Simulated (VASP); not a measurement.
YbH3:

```
Yb H
1.0
     0.00000    2.60497    2.60497
     2.60497    0.00000    2.60497
     2.60497    2.60497    0.00000
Yb H
1 3
Direct
  0.00000 0.00000 0.00000
  0.75000 0.75000 0.75000
  0.25000 0.25000 0.25000
  0.50000 0.50000 0.50000
```

| Property | Result |
| --- | --- |
| Program | VASP 6.6.1 |
| Task | relaxation of cell and atoms |
| Functional | r2SCAN |
| Dispersion | rVV10 |
| Potentials or basis | VASP PAW PBE potentials, release 64 (Yb, H) |
| Cutoff | 800 eV |
| k mesh | 8 × 8 × 8 |
| Occupations | methfessel-paxton, width 0.15 eV |
| Spin | no spin polarisation |

At the start: pressure -7.9 GPa; volume 8.84 Å³/atom.

Task: How do energy, volume and symmetry change on relaxing?

Result: Over 4 steps the energy falls by 22.7 meV/atom and the volume is 7.98 Å³/atom (-9.8 %); space group Fm-3m (No. 225, to 0.1 Å) before and after.

The path:
| step | energy change (eV) | largest force (eV/Å) | pressure (GPa) | volume (Å³) |
| --- | --- | --- | --- | --- |
| 1 | 0.0000 | 0.0000 | -7.89 | 35.35 |
| 2 | -0.0776 | 0.0000 | -3.65 | 33.17 |
| 3 | -0.0860 | 0.0000 | 2.18 | 31.21 |
| 4 | -0.0909 | 0.0000 | -0.02 | 31.90 |

Final structure:
```yaml
crystal:
  lattice:
    - [0.00000, 2.51732, 2.51732]
    - [2.51732, 0.00000, 2.51732]
    - [2.51732, 2.51732, 0.00000]
  atoms:
    - { symbol: Yb, position: [0.00000, 0.00000, 0.00000] }
    - { symbol: H, position: [0.75000, 0.75000, 0.75000] }
    - { symbol: H, position: [0.25000, 0.25000, 0.25000] }
    - { symbol: H, position: [0.50000, 0.50000, 0.50000] }
```

Caveat: the PAW data sets were made with another functional, which shifts forces and pressure a little; an odd number of electrons without spin polarisation forces a metal; a magnetic or distorted state may lie lower.

Cost: the VASP run behind this (4 atoms in its input) took 24 min on one MPI rank of AMD EPYC 9R45 (Zen 5). Launch command: `mpirun -np 1 vasp_std > vasp.out`. The host was shared with other jobs.
